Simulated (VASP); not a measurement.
# H18C8N4O5 (C2) in VASP: notebook

Runs on H18C8N4O5. Level: PBE+D3(BJ). Tasks: single point.

Everything below comes from runs of VASP 6.6.1. Logs are shortened: lines on timing, memory, paths and dates and some standing lists are left out, and cuts for length are marked.

## 1. The cell of the first run

It takes space group C2 (No. 5, monoclinic). Conventional cell: a = 10.330 Å, b = 4.888 Å, c = 11.486 Å, α = 90.00°, β = 90.51°, γ = 90.00°. Within 1.5 Å of H (site symmetry 1) lie 1 C at 1.10 Å. H (site symmetry 1) has 1 C at 1.11 Å within 1.5 Å. Within 1.4 Å of H (site symmetry 1) lie 1 N at 1.06 Å. Within 1.4 Å of H (site symmetry 1) lie 1 N at 1.03 Å. H (site symmetry 1) has 1 N at 1.07 Å within 1.4 Å. Within 1.5 Å of H (site symmetry 1) lie 1 C at 1.10 Å. Within 1.5 Å of H (site symmetry 1) lie 1 C at 1.10 Å. Within 1.5 Å of H (site symmetry 1) lie 1 C at 1.10 Å.

## 2. Single point, PBE+D3(BJ)

The input, INCAR:

```
SYSTEM = H18C8N4O5
PREC = Accurate ; ENCUT = 520
EDIFF = 1E-6 ; ISMEAR = 0
SIGMA = 0.02 ; LREAL = Auto
LASPH = .TRUE. ; NELM = 80
ALGO = Normal ; ISIF = 2
LWAVE = .FALSE. ; LCHARG = .FALSE.
GGA = PE ; IVDW = 12
NBANDS = 73
```

The input, KPOINTS:

```
Automatic mesh
0
G
  4 4 2
  0 0 0
```

The input, POSCAR:

```
H18C8N4O5
1.0
    5.1651507032     -2.4438160020      0.0268740403
    5.1651507032      2.4438160020      0.0268740403
   -0.1618683960      0.0000000000     11.4847280838
H C N O
18 8 4 5
Direct
    0.7587838405      0.3313096642      0.7669063638
    0.6686903358      0.2412161595      0.2330936362
    0.9309073073      0.0330017128      0.6021326295
    0.9669982872      0.0690926927      0.3978673705
    0.0876535400      0.1779674681      0.9455043869
    0.8220325319      0.9123464600      0.0544956131
    0.3846766956      0.9277708078      0.8655448593
    0.0722291922      0.6153233044      0.1344551407
    0.1624243865      0.3018550386      0.8276669567
    0.6981449614      0.8375756135      0.1723330433
    0.4337352035      0.8324809124      0.5291327299
    0.1675190876      0.5662647965      0.4708672701
    0.5509871720      0.8518242764      0.6702116343
    0.1481757236      0.4490128280      0.3297883657
    0.2561380374      0.1901036724      0.5967402798
    0.8098963276      0.7438619626      0.4032597202
    0.6339257619      0.4851103135      0.0408175879
    0.5148896865      0.3660742381      0.9591824121
    0.9136270114      0.8955513645      0.8285742675
    0.1044486355      0.0863729886      0.1714257325
    0.9726209426      0.1020928589      0.7794804083
    0.8979071411      0.0273790574      0.2205195917
    0.1193629105      0.9430024447      0.6641308898
    0.0569975553      0.8806370895      0.3358691102
    0.3542362713      0.9545594838      0.6124868126
    0.0454405162      0.6457637287      0.3875131874
    0.0717460078      0.6348077495      0.7730743098
    0.3651922505      0.9282539922      0.2269256902
    0.1645940265      0.1249733117      0.8586237384
    0.8750266883      0.8354059735      0.1413762616
    0.2564532701      0.6289147817      0.6865989776
    0.3710852183      0.7435467299      0.3134010224
    0.7278590595      0.9733457900      0.9112309871
    0.0266542100      0.2721409405      0.0887690129
    0.4479602065      0.5520397935      0.0000000000
```

Potentials or basis: VASP PAW PBE potentials, release 64 (H, C, N, O).

Run with:

```bash
cat potpaw_PBE.64/H/POTCAR potpaw_PBE.64/C/POTCAR potpaw_PBE.64/N/POTCAR potpaw_PBE.64/O/POTCAR > POTCAR
mpirun -np 1 vasp_std > vasp.out
```

OUTCAR:

```text
SYSTEM = H18C8N4O5
   PREC = Accurate
   ENCUT = 520
   EDIFF = 1E-6
   ISMEAR = 0
   LREAL = Auto
   LASPH = .TRUE.
   NELM = 80
   ISIF = 2
   GGA = PE
   IVDW = 12
 IVDW          = 12

 ion  position               nearest neighbor table
   1  0.759  0.331  0.767-  21 1.10
   2  0.669  0.241  0.233-  22 1.10
   3  0.931  0.033  0.602-  23 1.11
   4  0.967  0.069  0.398-  24 1.11
   5  0.088  0.178  0.946-  29 1.06
   6  0.822  0.912  0.054-  30 1.06
[... 10 lines left out ...]
  17  0.634  0.485  0.041-  35 0.99
  18  0.515  0.366  0.959-  35 0.99
  19  0.914  0.896  0.829-  33 1.28  27 1.31  21 1.53
  20  0.104  0.086  0.171-  34 1.28  28 1.31  22 1.53
  21  0.973  0.102  0.779-   1 1.10  29 1.49  23 1.52  19 1.53
  22  0.898  0.027  0.221-   2 1.10  30 1.49  24 1.52  20 1.53
  23  0.119  0.943  0.664-   3 1.11  31 1.46  25 1.51  21 1.52
  24  0.057  0.881  0.336-   4 1.11  32 1.46  26 1.51  22 1.52
  25  0.354  0.955  0.612-  15 1.10  11 1.10  13 1.10  23 1.51
  26  0.045  0.646  0.388-  16 1.10  12 1.10  14 1.10  24 1.51
  27  0.072  0.635  0.773-  19 1.31  31 1.44
  28  0.365  0.928  0.227-  20 1.31  32 1.44
  29  0.165  0.125  0.859-   7 1.03   5 1.06   9 1.07  21 1.49
  30  0.875  0.835  0.141-   8 1.03   6 1.06  10 1.07  22 1.49
  31  0.256  0.629  0.687-  27 1.44  23 1.46
  32  0.371  0.744  0.313-  28 1.44  24 1.46
  33  0.728  0.973  0.911-  19 1.28
  34  0.027  0.272  0.089-  20 1.28
  35  0.448  0.552  0.000-  17 0.99  18 0.99

  LATTYP: Found a base centered monoclinic cell.
 ALAT       =    10.3304412298
 B/A-ratio  =     0.4731290654
 C/A-ratio  =     1.1118468686
 COS(beta)  =    -0.0088902726

  Lattice vectors:

 A1 = (   5.1651507032,  -2.4438160020,   0.0268740403)
 A2 = (   5.1651507032,   2.4438160020,   0.0268740403)
 A3 = (  -0.1618683960,   0.0000000000,  11.4847280838)

Analysis of symmetry for initial positions (statically):
=====================================================================
 Subroutine PRICEL returns:
 Original cell was already a primitive cell.

 Routine SETGRP: Setting up the symmetry group for a
 base centered monoclinic supercell.

 Subroutine GETGRP returns: Found  2 space group operations
[... 170 lines left out ...]
   ENCUT  =  520.0 eV  38.22 Ry    6.18 a.u.  10.62 10.62 21.36*2*pi/ulx,y,z
   NELM   =     80;   NELMIN=  2; NELMDL= -5     # of ELM steps
   EDIFF  = 0.1E-05   stopping-criterion for ELM
   LREAL  =      T    real-space projection
   EDIFFG = 0.1E-04   stopping-criterion for IOM
   NSW    =      0    number of steps for IOM
   IBRION =     -1    ionic relax: 0-MD 1-quasi-New 2-CG
   NFREE  =      0    steps in history (QN), initial steepest desc. (CG)
   ISIF   =      2    stress and relaxation
   ISYM   =      2    0-nonsym 1-usesym 2-fastsym
   POTIM  = 0.5000    time-step for ionic-motion
   TEBEG  =    0.0;   TEEND  =   0.0 temperature during run
   PSTRESS=    0.0 pullay stress
   NELECT =     100.0000    total number of electrons
   NUPDOWN=      -1.0000    fix difference up-down
   EMIN   =  10.00;   EMAX   =-10.00  energy-range for DOS
   EFERMI =   0.00;   METHOD = LEGACY
   ISMEAR =     0;   SIGMA  =   0.02  broadening in eV -4-tet -1-fermi 0-gaus
   EFERMI_NEDOS =   21; number of points for ismear=-14 and -15
   IALGO  =     38    algorithm
   IMIX   =      4    mixing-type and parameters
     AMIX     =   0.40;   BMIX     =  1.00
     AMIX_MAG =   1.60;   BMIX_MAG =  1.00
  volume/ion in A,a.u.               =       8.28        55.91
  Fermi-wavevector in a.u.,A,eV,Ry     =   1.148057  2.169513 17.932955  1.318035
  Thomas-Fermi vector in A             =   2.284734
   LORBIT       =      0    0 simple, 1 ext, 2 COOP (PROOUT), +10 PAW based schemes
   GGA     = PE    functional components
   LHFCALC =     F    Hartree Fock is set to
   AEXX    =    0.0000 exact exchange contribution
   IVDW    =    12    specifies the selected vdW correction
   LEPSILON=     F    determine dielectric tensor
   LRPA    =     F    only Hartree local field effects (RPA)
 non-spin polarized calculation
 Gauss-broadening in eV      SIGMA  =   0.02
  energy-cutoff  :      520.00
  volume of cell :      289.96
 maximum number of plane-waves:      7822
   NGX = 21   NGY = 21   NGZ = 43

 number of electron     100.0000004 magnetization

 Free energy of the ion-electron system (eV)
  ---------------------------------------------------
  ext. energy  EPLUGINS =         0.00000000
  ---------------------------------------------------
  free energy    TOTEN  =      -204.26254728 eV

  energy without entropy =     -204.26254728  energy(sigma->0) =     -204.26254728

 E-fermi :   0.4909     XC(G=0):  -8.3221

 val. band max:        0.3246859089   @ k =   0.5000   0.0000   0.5000
 cond. band min:       4.0101776241   @ k =   0.0000   0.0000   0.5000
 fundamental gap:      3.6854917152
 Fermi energy:         0.4908882096

 k-point     1 :       0.0000    0.0000    0.0000
  band No.  band energies     occupation
      1     -21.9519      2.00000
      2     -21.9353      2.00000
      3     -20.2394      2.00000
      4     -20.0750      2.00000
      5     -19.0312      2.00000
      6     -18.6572      2.00000
[... 899 lines left out ...]
     61       7.5086      0.00000
     62       7.9633      0.00000
 [bands above 62 left out]

------------------------ aborting loop because EDIFF is reached ----------------------------------------

 Edisp (eV)   -2.25037

 E8    (eV) :    -0.5258

  FORCE on cell =-STRESS in cart. coord.  units (eV):
  Direction    XX          YY          ZZ          XY          YZ          ZX
  --------------------------------------------------------------------------------------
  -------------------------------------------------------------------------------------
  Total       0.37289     0.27993     0.46913     0.00000     0.00000    -0.34309
  in kB       2.06043     1.54677     2.59222     0.00000     0.00000    -1.89579
  external pressure =        2.07 kB  Pullay stress =        0.00 kB

 VOLUME and BASIS-vectors are now :
 -----------------------------------------------------------------------------
  energy-cutoff  :      520.00
  volume of cell :      289.96
      direct lattice vectors                 reciprocal lattice vectors
     5.165150703 -2.443816002  0.026874040     0.096795498 -0.204598055  0.001364258
     5.165150703  2.443816002  0.026874040     0.096795498  0.204598055  0.001364258
    -0.161868396  0.000000000 11.484728084    -0.000452999  0.000000000  0.087065768

 POSITION                                       TOTAL-FORCE (eV/Angst)
 -----------------------------------------------------------------------------------
      5.50636     -1.04467      8.83701        -0.002233      0.023619     -0.007436
      4.66207     -1.04467      2.70147         0.002233      0.023619      0.007436
      4.88127     -2.19432      6.94123        -0.009098      0.012669     -0.014779
      5.28716     -2.19432      4.59724         0.009098      0.012669      0.014779
      1.21893      0.22071     10.86600         0.011172      0.002787      0.002575
      8.94951      0.22071      0.67248        -0.011172      0.002787     -0.002575
[... 27 lines left out ...]
      1.52895      0.59992      1.02752         0.117406      0.153715     -0.221970
      5.16515      0.25435      0.02687         0.000000      0.070726     -0.000000
 -----------------------------------------------------------------------------------
    total drift:                                0.000000      0.021416      0.000000

  FREE ENERGIE OF THE ION-ELECTRON SYSTEM (eV)
  ---------------------------------------------------
  free  energy   TOTEN  =      -206.5129197702 eV

  energy  without entropy=     -206.5129197702  energy(sigma->0) =     -206.51291977
```

OSZICAR:

```text
N       E                     dE             d eps       ncg     rms          rms(c)
DAV:   1     0.518250608651E+03    0.51825E+03   -0.49308E+04  2044   0.124E+03
DAV:   2    -0.165943274956E+03   -0.68419E+03   -0.65801E+03  2568   0.284E+02
DAV:   3    -0.218502813115E+03   -0.52560E+02   -0.52173E+02  2576   0.816E+01
DAV:   4    -0.219376883472E+03   -0.87407E+00   -0.87164E+00  2632   0.116E+01
DAV:   5    -0.219397771255E+03   -0.20888E-01   -0.20873E-01  2600   0.165E+00    0.244E+01
DAV:   6    -0.206132020274E+03    0.13266E+02   -0.28107E+01  2400   0.194E+01    0.120E+01
DAV:   7    -0.204454750888E+03    0.16773E+01   -0.44126E+00  2568   0.787E+00    0.616E+00
DAV:   8    -0.204254951544E+03    0.19980E+00   -0.91234E-01  2600   0.383E+00    0.149E+00
DAV:   9    -0.204254848709E+03    0.10283E-03   -0.74306E-02  2464   0.146E+00    0.550E-01
DAV:  10    -0.204260715556E+03   -0.58668E-02   -0.24848E-02  2488   0.657E-01    0.191E-01
DAV:  11    -0.204261864494E+03   -0.11489E-02   -0.25179E-03  2376   0.240E-01    0.940E-02
DAV:  12    -0.204262458577E+03   -0.59408E-03   -0.68094E-04  2400   0.147E-01    0.332E-02
DAV:  13    -0.204262546871E+03   -0.88294E-04   -0.21252E-04  2536   0.710E-02    0.197E-02
DAV:  14    -0.204262551832E+03   -0.49606E-05   -0.80649E-05  2440   0.454E-02    0.143E-02
DAV:  15    -0.204262547997E+03    0.38347E-05   -0.25873E-05  2600   0.292E-02    0.640E-03
DAV:  16    -0.204262547281E+03    0.71568E-06   -0.64002E-06  2440   0.118E-02
   1 F= -.20651292E+03 E0= -.20651292E+03  d E =-.719472E-33
```

stdout:

```text
POSCAR found type information on POSCAR H C N O
 POSCAR found :  4 types and      35 ions
 scaLAPACK will be used
 LDA part: xc-table for (Slater+PW92), standard interpolation
 POSCAR, INCAR and KPOINTS ok, starting setup
 FFT: planning ... GRIDC
 FFT: planning ... GRID_SOFT
 FFT: planning ... GRID
 WAVECAR not read
 entering main loop
```

Wall time 11 min (1 thread of Intel Xeon Platinum 8488C (Sapphire Rapids), shared host); peak memory 0.48 GiB.

What came out:

```yaml
Free_energy: -206.5129 eV
Pressure: 0.2 GPa
Largest_force: 0.294 eV/Å
Band_gap_on_the_k_mesh: 3.69 eV (least direct gap 3.78 eV)
Dispersion_energy_per_atom: -0.064 eV
```

Forces in eV/Å, atoms in the order of the input:
```
H   -0.002  0.024 -0.007
H    0.002  0.024  0.007
H   -0.009  0.013 -0.015
H    0.009  0.013  0.015
H    0.011  0.003  0.003
H   -0.011  0.003 -0.003
H    0.001  0.008  0.003
H   -0.001  0.008 -0.003
H    0.005  0.004  0.001
H   -0.005  0.004 -0.001
H   -0.006 -0.009 -0.021
H    0.006 -0.009  0.021
H    0.010 -0.014  0.013
H   -0.010 -0.014 -0.013
H    0.016  0.014 -0.002
H   -0.016  0.014  0.002
H    0.083 -0.040  0.058
H   -0.083 -0.040 -0.058
C    0.123 -0.084 -0.166
C   -0.123 -0.084  0.166
C    0.004  0.015  0.008
C   -0.004  0.015 -0.008
C    0.089  0.085 -0.043
C   -0.089  0.085  0.043
C   -0.001  0.002 -0.003
C    0.001  0.002  0.003
N   -0.124 -0.036  0.054
N    0.124 -0.036 -0.054
N    0.013 -0.026  0.018
N   -0.013 -0.026 -0.018
O   -0.002 -0.147 -0.062
O    0.002 -0.147  0.062
O   -0.117  0.154  0.222
O    0.117  0.154 -0.222
O    0.000  0.071  0.000
```

[end of part 1 of 2]
